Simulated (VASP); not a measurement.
# MgO (Fm-3m) in VASP: dielectric tensor with PBEsol

Aim: the dielectric tensor of MgO with PBEsol.

Everything below comes from runs of VASP 6.6.1. Logs are shortened: lines on timing, memory, paths and dates and some standing lists are left out, and cuts for length are marked.

## Step 1: The cell of the first run

It takes space group Fm-3m (No. 225, cubic). The conventional cell has a = 4.217 Å, b = 4.217 Å, c = 4.217 Å, α = 90.00°, β = 90.00°, γ = 90.00°. Mg (site symmetry m-3m) has 6 O at 2.11 Å within 2.8 Å. O (site symmetry m-3m) has 6 Mg at 2.11 Å within 2.8 Å.

## Step 2: Dielectric tensor, PBEsol

INCAR reads:

```
SYSTEM = MgO
  PREC = Accurate
  ENCUT = 520
  EDIFF = 1E-8
  ISMEAR = 0
  SIGMA = 0.01
  LREAL = .False.
  LASPH = .True.
  NELM = 120
  ALGO = Normal
  ISIF = 2
  LWAVE = .False.
  LCHARG = .False.
  GGA = PS
  LEPSILON = .True.
  GGA_COMPAT = .False.
```

KPOINTS reads:

```
regular mesh
0
Gamma
  9 9 9
  0 0 0
```

POSCAR reads:

```
MgO
1.0
    2.9818690000      0.0000000000      0.0000000000
    1.4909345000      2.5823743048      0.0000000000
    1.4909345000      0.8607914349      2.4346858433
Mg O
1 1
Direct
    0.0000000000      0.0000000000      0.0000000000
    0.5000000000      0.5000000000      0.5000000000
```

Potentials or basis: VASP PAW PBE potentials, release 64 (Mg, O).

Run with:

```sh
$ cat potpaw_PBE.64/Mg/POTCAR potpaw_PBE.64/O/POTCAR > POTCAR
$ mpirun -np 1 vasp_std > vasp.out
```

OUTCAR:

```text
SYSTEM = MgO
   PREC = Accurate
   ENCUT = 520
   EDIFF = 1E-8
   ISMEAR = 0
   LREAL = .False.
   LASPH = .True.
   NELM = 120
   ISIF = 2
   GGA = PS
   LEPSILON = .True.

 ion  position               nearest neighbor table
   1  0.000  0.000  0.000-   2 2.11   2 2.11   2 2.11   2 2.11   2 2.11   2 2.11
   2  0.500  0.500  0.500-   1 2.11   1 2.11   1 2.11   1 2.11   1 2.11   1 2.11

  LATTYP: Found a face centered cubic cell.
 ALAT       =     4.2169995811

  Lattice vectors:

 A1 = (   2.9818690000,   0.0000000000,   0.0000000000)
 A2 = (   1.4909345000,   2.5823743048,   0.0000000000)
 A3 = (   1.4909345000,   0.8607914349,   2.4346858433)

Analysis of symmetry for initial positions (statically):
=====================================================================
 Subroutine PRICEL returns:
 Original cell was already a primitive cell.

 Routine SETGRP: Setting up the symmetry group for a
 face centered cubic supercell.

 Subroutine GETGRP returns: Found 48 space group operations
 (whereof 48 operations were pure point group operations)
 out of a pool of 48 trial point group operations.

The static configuration has the point symmetry O_h .

Analysis of symmetry for dynamics (positions and initial velocities):
=====================================================================
 Subroutine PRICEL returns:
 Original cell was already a primitive cell.

 Routine SETGRP: Setting up the symmetry group for a
 face centered cubic supercell.

 Subroutine GETGRP returns: Found 48 space group operations
 (whereof 48 operations were pure point group operations)
 out of a pool of 48 trial point group operations.

The dynamic configuration has the point symmetry O_h .

 Subroutine INISYM returns: Found 48 space group operations
 (whereof 48 operations are pure point group operations),
 and found     1 'primitive' translations

----------------------------------------------------------------------------------------

                                     Primitive cell

  volume of cell :      18.7478

  direct lattice vectors                    reciprocal lattice vectors
     2.981869000  0.000000000  0.000000000     0.335360138 -0.193620266 -0.136910203
     1.490934500  2.582374305  0.000000000     0.000000000  0.387240532 -0.136910203
     1.490934500  0.860791435  2.434685843     0.000000000  0.000000000  0.410730609

  length of vectors
     2.981869000  2.981869000  2.981869000     0.410730609  0.410730609  0.410730609

  position of ions in fractional coordinates (direct lattice)
     0.000000000  0.000000000  0.000000000
     0.500000000  0.500000000  0.500000000

  ion indices of the primitive-cell ions
   primitive index   ion index
                 1           1
                 2           2

----------------------------------------------------------------------------------------

 KPOINTS: regular mesh

Automatic generation of k-mesh.
 Grid dimensions read from file:
 generate k-points for:    9    9    9

 Generating k-lattice:

  Cartesian coordinates                     Fractional coordinates (reciprocal lattice)
     0.037262238 -0.021513363 -0.015212245     0.111111111  0.000000000  0.000000000
     0.000000000  0.043026726 -0.015212245     0.000000000  0.111111111 -0.000000000
     0.000000000  0.000000000  0.045636734     0.000000000  0.000000000  0.111111111

  Length of vectors
     0.045636734  0.045636734  0.045636734

  Shift w.r.t. Gamma in fractional coordinates (k-lattice)
     0.000000000  0.000000000  0.000000000

 Subroutine IBZKPT returns following result:
 ===========================================

 Found     35 irreducible k-points:

 Following reciprocal coordinates:
            Coordinates               Weight
  0.000000  0.000000  0.000000      1.000000
  0.111111  0.000000  0.000000      8.000000
  0.222222 -0.000000  0.000000      8.000000
  0.333333 -0.000000  0.000000      8.000000
  0.444444 -0.000000  0.000000      8.000000
  0.111111  0.111111  0.000000      6.000000
[... 16 lines left out ...]
 -0.333333  0.333333 -0.000000     12.000000
  0.444444  0.444444  0.000000      6.000000
 [... further k-points ...]
   k-points           NKPTS =     35   k-points in BZ     NKDIM =     35   number of bands    NBANDS=      8
   number of dos      NEDOS =    301   number of ions     NIONS =      2
   total plane-waves  NPLWV =  13824
   dimension x,y,z NGX =    24 NGY =   24 NGZ =   24
   dimension x,y,z NGXF=    48 NGYF=   48 NGZF=   48
   ions per type =               1   1
   NGX,Y,Z   is equivalent  to a cutoff of  13.38, 13.38, 13.38 a.u.
   NGXF,Y,Z  is equivalent  to a cutoff of  26.76, 26.76, 26.76 a.u.
 SYSTEM =  MgO
   PREC   = accura    normal or accurate (medium, high low for compatibility)
   ISTART =      0    job   : 0-new  1-cont  2-samecut
   ICHARG =      2    charge: 1-file 2-atom 10-const
   ISPIN  =      1    spin polarized calculation?
   LNONCOLLINEAR =      F non collinear calculations
   LSORBIT =      F    spin-orbit coupling
   LASPH  =      T    aspherical Exc in radial PAW
   ENCUT  =  520.0 eV  38.22 Ry    6.18 a.u.   5.54  5.54  5.54*2*pi/ulx,y,z
   NELM   =    120;   NELMIN=  2; NELMDL= -5     # of ELM steps
   EDIFF  = 0.1E-07   stopping-criterion for ELM
   LREAL  =      F    real-space projection
   EDIFFG = 0.1E-06   stopping-criterion for IOM
   NSW    =      0    number of steps for IOM
   IBRION =     -1    ionic relax: 0-MD 1-quasi-New 2-CG
   NFREE  =      0    steps in history (QN), initial steepest desc. (CG)
   ISIF   =      2    stress and relaxation
   ISYM   =      2    0-nonsym 1-usesym 2-fastsym
   POTIM  = 0.5000    time-step for ionic-motion
   TEBEG  =    0.0;   TEEND  =   0.0 temperature during run
   PSTRESS=    0.0 pullay stress
   NELECT =       8.0000    total number of electrons
   NUPDOWN=      -1.0000    fix difference up-down
   EMIN   =  10.00;   EMAX   =-10.00  energy-range for DOS
   EFERMI =   0.00;   METHOD = LEGACY
   ISMEAR =     0;   SIGMA  =   0.01  broadening in eV -4-tet -1-fermi 0-gaus
   EFERMI_NEDOS =   21; number of points for ismear=-14 and -15
   IALGO  =     38    algorithm
   IMIX   =      4    mixing-type and parameters
     AMIX     =   0.40;   BMIX     =  1.00
     AMIX_MAG =   1.60;   BMIX_MAG =  1.00
  volume/ion in A,a.u.               =       9.37        63.26
  Fermi-wavevector in a.u.,A,eV,Ry     =   1.232503  2.329093 20.668111  1.519063
  Thomas-Fermi vector in A             =   2.367270
   LORBIT       =      0    0 simple, 1 ext, 2 COOP (PROOUT), +10 PAW based schemes
   GGA     = PS    functional components
   LHFCALC =     F    Hartree Fock is set to
   AEXX    =    0.0000 exact exchange contribution
   IVDW    =     0    specifies the selected vdW correction
   LEPSILON=     T    determine dielectric tensor
   LRPA    =     F    only Hartree local field effects (RPA)
 non-spin polarized calculation
 Gauss-broadening in eV      SIGMA  =   0.01
  energy-cutoff  :      520.00
  volume of cell :       18.75
 maximum number of plane-waves:       531
 NGX is ok and might be reduce to    24

--------------------------------------- Ionic step        1  -------------------------------------------

 number of electron       8.0000005 magnetization

 E-fermi :   3.1552     XC(G=0): -11.2934

 val. band max:        3.0409123670   @ k =   0.0000   0.0000   0.0000
 cond. band min:       7.6413949723   @ k =   0.0000   0.0000   0.0000
 fundamental gap:      4.6004826053
 Fermi energy:         3.1552248729

 k-point     1 :       0.0000    0.0000    0.0000
  band No.  band energies     occupation
      1     -14.1467      2.00000
      2       3.0409      2.00000
      3       3.0409      2.00000
      4       3.0409      2.00000
      5       7.6414      0.00000
      6      18.6534      0.00000
      7      18.6534      0.00000
      8      18.6534      0.00000
[... 243 lines left out ...]
 k-point    24 :       0.4444    0.4444    0.0000
  band No.  band energies     occupation
      1     -12.6272      2.00000
      2      -1.0184      2.00000
      3       1.7138      2.00000
      4       1.7138      2.00000
      5      12.0601      0.00000
      6      12.8601      0.00000
      7      15.9902      0.00000
      8      21.7401      0.00000

 [... further k-points ...]

  FORCE on cell =-STRESS in cart. coord.  units (eV):
  Direction    XX          YY          ZZ          XY          YZ          ZX
  --------------------------------------------------------------------------------------
  -------------------------------------------------------------------------------------
  Total       -0.0964019     -0.0964019     -0.0964019      0.0000000      0.0000000      0.0000000
  in kB       -8.2384469     -8.2384469     -8.2384469      0.0000000      0.0000000      0.0000000
  external PRESSURE =      -8.2384469 kB  Pullay stress =       0.0000000 kB

 VOLUME and BASIS-vectors are now :
 -----------------------------------------------------------------------------
  energy-cutoff  :      520.00
  volume of cell :       18.75
      direct lattice vectors                 reciprocal lattice vectors
     2.981869000  0.000000000  0.000000000     0.335360138 -0.193620266 -0.136910203
     1.490934500  2.582374305  0.000000000     0.000000000  0.387240532 -0.136910203
     1.490934500  0.860791435  2.434685843     0.000000000  0.000000000  0.410730609

 POSITION                                       TOTAL-FORCE (eV/Angst)
 -----------------------------------------------------------------------------------
      0.00000      0.00000      0.00000         0.000000      0.000000      0.000000
      2.98187      1.72158      1.21734        -0.000000     -0.000000      0.000000
 -----------------------------------------------------------------------------------
    total drift:                                0.000000      0.000000     -0.000000

  FREE ENERGIE OF THE ION-ELECTRON SYSTEM (eV)
  ---------------------------------------------------
  free  energy   TOTEN  =       -12.5123457654 eV

  energy  without entropy=      -12.5123457654  energy(sigma->0) =      -12.51234577

 HEAD OF MICROSCOPIC STATIC DIELECTRIC TENSOR (INDEPENDENT PARTICLE, excluding Hartree and local field effects)
 ------------------------------------------------------
           3.258868     0.000000     0.000000
          -0.000000     3.258868    -0.000000
          -0.000000    -0.000000     3.258868
 ------------------------------------------------------

 Free energy of the ion-electron system (eV)
  ---------------------------------------------------
  ---------------------------------------------------
  free energy    TOTEN  =        -0.12260673 eV

  energy without entropy =       -0.12260673

------------------------ aborting loop because EDIFF is reached ----------------------------------------

--------------------------------------- Ionic step        2  -------------------------------------------

------------------------ aborting loop because EDIFF is reached ----------------------------------------

--------------------------------------- Ionic step        3  -------------------------------------------

 Free energy of the ion-electron system (eV)
  ---------------------------------------------------
  ---------------------------------------------------
  free energy    TOTEN  =        -0.12260671 eV

  energy without entropy =       -0.12260671

------------------------ aborting loop because EDIFF is reached ----------------------------------------

 PIEZOELECTRIC TENSOR FIELD DIRECTION 3  (e Angst)
 -----------------------------------------------------------------------------
    -0.00001  0.00000  0.00000           ( -0.00000  0.00000  0.00000)
     0.00000 -0.00001  0.00000           (  0.00000 -0.00000 -0.00000)
     0.00000 -0.00000 -0.00014           (  0.00000 -0.00000  0.00000)

 PIEZOELECTRIC TENSOR FIELD DIRECTION 3  (C/m^2)
 -----------------------------------------------------------------------------
    -0.00001  0.00000  0.00000
     0.00000 -0.00001  0.00000
     0.00000 -0.00000 -0.00012

 MACROSCOPIC STATIC DIELECTRIC TENSOR (including local field effects in DFT)
 ------------------------------------------------------
           3.172278     0.000000    -0.000000
           0.000000     3.172278    -0.000000
          -0.000000    -0.000000     3.172278
 ------------------------------------------------------

 PIEZOELECTRIC TENSOR (including local field effects)  for field in x, y, z        (e  Angst)
          XX          YY          ZZ          XY          YZ          ZX
  --------------------------------------------------------------------------------
  x     0.00000     0.00000     0.00000     0.00000     0.00000     0.00000
  y     0.00000     0.00000     0.00000     0.00000     0.00000     0.00000
  z     0.00000     0.00000     0.00000     0.00000     0.00000     0.00000

 PIEZOELECTRIC TENSOR (including local field effects)  for field in x, y, z        (C/m^2)
          XX          YY          ZZ          XY          YZ          ZX
  --------------------------------------------------------------------------------
  x     0.00000     0.00000     0.00000     0.00000     0.00000     0.00000
  y     0.00000     0.00000     0.00000     0.00000     0.00000     0.00000
  z     0.00000     0.00000     0.00000     0.00000     0.00000     0.00000

 BORN EFFECTIVE CHARGES (including local field effects) (in |e|, cummulative output)
 ---------------------------------------------------------------------------------
 ion    1
    1     1.96753     0.00000    -0.00000
    2    -0.00000     1.96753    -0.00000
    3    -0.00000    -0.00000     1.96753
 ion    2
    1    -1.96753    -0.00000     0.00000
    2     0.00000    -1.96753     0.00000
    3     0.00000     0.00000    -1.96753
```

Wall time 70 s (1 thread of Intel Xeon 8481C, shared host); peak memory 0.21 GiB.

What came out:

```
Band gap on the k mesh                  : 4.60 eV
Electronic dielectric tensor (diagonal) : 3.17
Born charges (mean of the diagonal)     : Mg +1.97; O -1.97 e
```

Levels at points of the mesh, in eV from the valence-band top:
```csv
k point,band 1,band 2,band 3,band 4,band 5,band 6,band 7,band 8
"(0.00, 0.00, 0.00)",-17.19,0.00,0.00,0.00,4.60,15.61,15.61,15.61
```

Electronic dielectric tensor:
```
3.17 0.00 0.00
0.00 3.17 0.00
0.00 0.00 3.17
```

Born effective charge tensors (e):
atom 1, Mg
```
1.97 0.00 0.00
0.00 1.97 0.00
0.00 0.00 1.97
```
atom 2, O
```
-1.97  0.00  0.00
 0.00 -1.97  0.00
 0.00  0.00 -1.97
```

Caveat: the PAW data sets were made with another functional, which shifts forces and pressure a little. PBEsol gaps usually lie below the measured ones, often by a third to a half.
